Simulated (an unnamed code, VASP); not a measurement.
**One calculation of TiSi, two programs**

```
Ti Si
1.0
     1.81618   -2.11762    0.00000
     1.81618    2.11762    0.00000
     0.00000    0.00000    3.80393
Ti Si
1 1
Direct
  0.50000 0.50000 0.00000
  0.99321 0.91142 0.45447
```

Change from the starting cell: all Si atoms moved -0.300 Å, as atom 2 along Cartesian [1 1 1].

Alike in both runs: task single point; functional PBEsol; k mesh 18 × 18 × 12; occupations gaussian, width 0.15 eV; no spin polarisation.

|  | VASP | unnamed code |
| --- | --- | --- |
| version | VASP 6.6.1 | unnamed code |
| potentials or method | VASP PAW PBE potentials, release 64 (Ti_sv, Si) | scalar-relativistic, plane waves, PAW |
| plane-wave cutoff (eV) | 500 | 420 |
| valence electrons in the cell | 16 | 16 |

VASP gave:

```
gap on the k mesh at the Fermi level (eV)                     : none
pressure (GPa)                                                : 0.0
traceless stress, the component that is largest in VASP (GPa) : 4.71
rms of the force components (eV/Å)                            : 1.131
```

Q: What did the unnamed code give for the same quantities?

A: gap on the k mesh at the Fermi level (eV): none; pressure (GPa): 0.0; traceless stress, the component that is largest in VASP (GPa): 4.67; rms of the force components (eV/Å): 1.126.

VASP's potentials were made for PBE, not for PBEsol. Atom by atom the forces differ by 0.005 eV/Å (rms over components). A gap of «none» marks a metal or a gap that the smearing closes.

Cost of the runs:

|  | VASP | unnamed code |
| --- | --- | --- |
| wall time | not given | 29 s |
| run on | 1 core | 1 thread |
| processor | AMD EPYC 9755 | Intel Xeon 6975P-C (Granite Rapids) |
| launch command | `mpirun -np 1 vasp_std > vasp.out` | `dft run input.yaml --threads 1 --pin off --max-ram 2560MiB --backend cpu --events-out ev --progress --plain --runs-dir out` |

Each time is that of a single run on a host shared with other jobs, which can slow it. A time includes anything else that the run computed. The unnamed code was a development build. These times show the scale of the cost.
